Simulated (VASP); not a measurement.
The system is NdZrS2.

```
CELL_PARAMETERS angstrom
2.29944 1.32758 6.15578
-2.29944 1.32758 6.15578
0.00000 -2.65516 6.15578
ATOMIC_POSITIONS crystal
Nd 0.32730 0.32730 0.32730
Zr 0.16555 0.16555 0.16555
S 0.56845 0.56845 0.56845
S 0.81336 0.81336 0.81336
```

The cell was generated, and may not be a known phase.

| Property | Result |
| --- | --- |
| Program | VASP 6.6.1 |
| Task | relaxation of cell and atoms |
| Functional | PBE |
| Potentials or basis | VASP PAW PBE potentials, release 64 (Nd_3, Zr_sv, S), 4f in core |
| Cutoff | 500 eV |
| k mesh | 5 × 5 × 5 |
| Occupations | gaussian, width 0.2 eV |
| Spin | no spin polarisation |

At the start: pressure -8.2 GPa; volume 28.19 Å³/atom.

Problem. How do energy, volume and symmetry change on relaxing?

Solution. Over 18 steps the energy falls by 829.2 meV/atom and the volume is 20.80 Å³/atom (-26.2 %); space group R3m (No. 160, to 0.1 Å) before and after.

Step by step:
| step | energy change (eV) | largest force (eV/Å) | pressure (GPa) | volume (Å³) |
| --- | --- | --- | --- | --- |
| 1 | 0.0000 | 1.4728 | -8.21 | 112.75 |
| 2 | -0.9418 | 2.4884 | 5.90 | 90.54 |
| 3 | -0.9650 | 2.2786 | 3.42 | 92.80 |
| 4 | -1.5163 | 2.2011 | 2.03 | 92.12 |
| 5 | -1.8771 | 2.3373 | 2.13 | 90.97 |
| 6 | -2.3522 | 1.0390 | -5.85 | 95.46 |
| 7 | -2.3593 | 0.9431 | -6.55 | 96.02 |
| 8 | -2.6835 | 1.1869 | -3.60 | 90.25 |
| 9 | -2.7202 | 1.2388 | -1.47 | 87.63 |
| 10 | -2.9649 | 1.0646 | 1.39 | 84.11 |
| 11 | -3.0481 | 1.1848 | 4.73 | 81.04 |
| 12 | -3.2535 | 0.7164 | -0.74 | 84.32 |
| 13 | -3.2683 | 0.5886 | -2.34 | 85.52 |
| 14 | -3.3095 | 0.3057 | -0.12 | 83.48 |
| 15 | -3.3111 | 0.2681 | 0.46 | 83.00 |
| 16 | -3.3153 | 0.1379 | 0.00 | 83.33 |
| 17 | -3.3160 | 0.0921 | -0.28 | 83.54 |
| 18 | -3.3169 | 0.0663 | 0.09 | 83.22 |

Final structure:
```
Nd Zr S
1.0
     1.87986    1.08533    6.79801
    -1.87986    1.08533    6.79801
     0.00000   -2.17067    6.79801
Nd Zr S
1 1 2
Direct
  0.34832 0.34832 0.34832
  0.17291 0.17291 0.17291
  0.58427 0.58427 0.58427
  0.76915 0.76915 0.76915
```

Caveat: the volume moved by over 15 % at a fixed basis, so the end points are rough; an odd number of electrons without spin polarisation forces a metal; a magnetic or distorted state may lie lower; the run has no spin polarisation; the relaxation stopped at a loose force limit of 0.08 eV/Å, so its end isn't a converged minimum.

The PBE cell relaxation behind this (4 atoms in its input) took 15 min of wall time on one MPI rank of Intel Xeon 6975P-C (Granite Rapids). The command was `mpirun -np 1 vasp_std > vasp.out`. The host was shared with other jobs, which can slow a run.
